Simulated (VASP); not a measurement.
Here is a VASP 6.6.1 calculation.

File INCAR:

```
ALGO = Normal
EDIFF = 1E-6
ENCUT = 400
GGA = PE
GGA_COMPAT = False
ISIF = 2
ISMEAR = -1
LASPH = True
LCHARG = False
LREAL = False
LWAVE = False
NBANDS = 26
NELM = 120
PREC = Accurate
SIGMA = 0.08
```

KPOINTS

```
k-points
0
Gamma
  3 5 5
```

The input POSCAR:

```
CdTe
1.0
    0.0000000000      6.5642271124      6.5642271124
    3.2821135562      0.0000000000      3.2821135562
    3.2821135562      3.2821135562      0.0000000000
Cd Te
2 2
Direct
    0.0025208604     -0.0203699533      0.0154898662
    0.5172961633     -0.0025515571     -0.0085291077
    0.3633339400      0.7505537081      0.7742917655
    0.8692075095      0.7696401897      0.7195758037
```

Potentials or basis: VASP PAW PBE potentials, release 64 (Cd, Te).

The run is started by

```console
$ cat potpaw_PBE.64/Cd/POTCAR potpaw_PBE.64/Te/POTCAR > POTCAR
$ mpirun -np 1 vasp_std > vasp.out
```

(1) Estimate the pressure.

(2) What does it give for the largest force?

Answers

(1) 1.5 GPa.

(2) 1.230 eV/Å.

Caveat: forces of over 1 eV/Å act on the atoms, so gaps and moduli don't describe the material at rest.

Run time: the PBE single point behind this (4 atoms in its input) took 90 s of wall time on one MPI rank of Intel Xeon Platinum 8488C (Sapphire Rapids). The host was shared with other jobs.
